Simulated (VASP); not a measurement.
Here is a VASP 6.6.1 calculation.

INCAR

```
SYSTEM = TaMn2N3
PREC = Accurate
ENCUT = 700
EDIFF = 1E-6
ISMEAR = 0
SIGMA = 0.1
LREAL = .FALSE.
LASPH = .TRUE.
NELM = 120
ALGO = Normal
ISIF = 2
LWAVE = .FALSE.
LCHARG = .FALSE.
GGA = PE
NBANDS = 38
GGA_COMPAT = .FALSE.
```

KPOINTS

```
regular mesh
0
G
  6 6 14
  0 0 0
```

The input POSCAR:

```
TaMn2N3
1.0
    5.7833582529      0.0000000000      0.0000000000
   -2.8916791265      5.0085351662      0.0000000000
    0.0000000000      0.0000000000      2.6931629255
Ta Mn N
1 2 3
Direct
    0.0000000000      0.0000000000      0.5000000000
    0.3333333333      0.6666666667      0.5000000000
    0.6666666667      0.3333333333      0.5000000000
    0.5000000000      0.0000000000      0.5000000000
    0.0000000000      0.5000000000      0.5000000000
    0.5000000000      0.5000000000      0.5000000000
```

Potentials or basis: VASP PAW PBE potentials, release 64 (Ta_sv_GW, Mn_sv, N).

Run with:

```sh
$ cat potpaw_PBE.64/Ta_sv_GW/POTCAR potpaw_PBE.64/Mn_sv/POTCAR potpaw_PBE.64/N/POTCAR > POTCAR
$ mpirun -np 1 vasp_std > vasp.out
```

Problem. Estimate the pressure.

Solution. -0.4 GPa.

Problem. Predict the band gap on the k mesh.

Solution. Zero (bands 29 and 30 overlap by 2.10 eV).

Stress tensor (GPa, compression positive):
```
-0.29  0.00  0.00
 0.00 -0.29  0.00
 0.00  0.00 -0.48
```

Caveat: spin-orbit coupling is left out, which moves the levels of the heavy elements; the run has no spin polarisation. With open d or f shells a metallic result of PBE can be an artefact of self-interaction; +U or a hybrid may open a gap.

Cost: the PBE single point behind this (6 atoms in its input) took 2.8 min on one MPI rank of Intel Xeon 6975P-C (Granite Rapids). The host was shared with other jobs, which can slow a run.
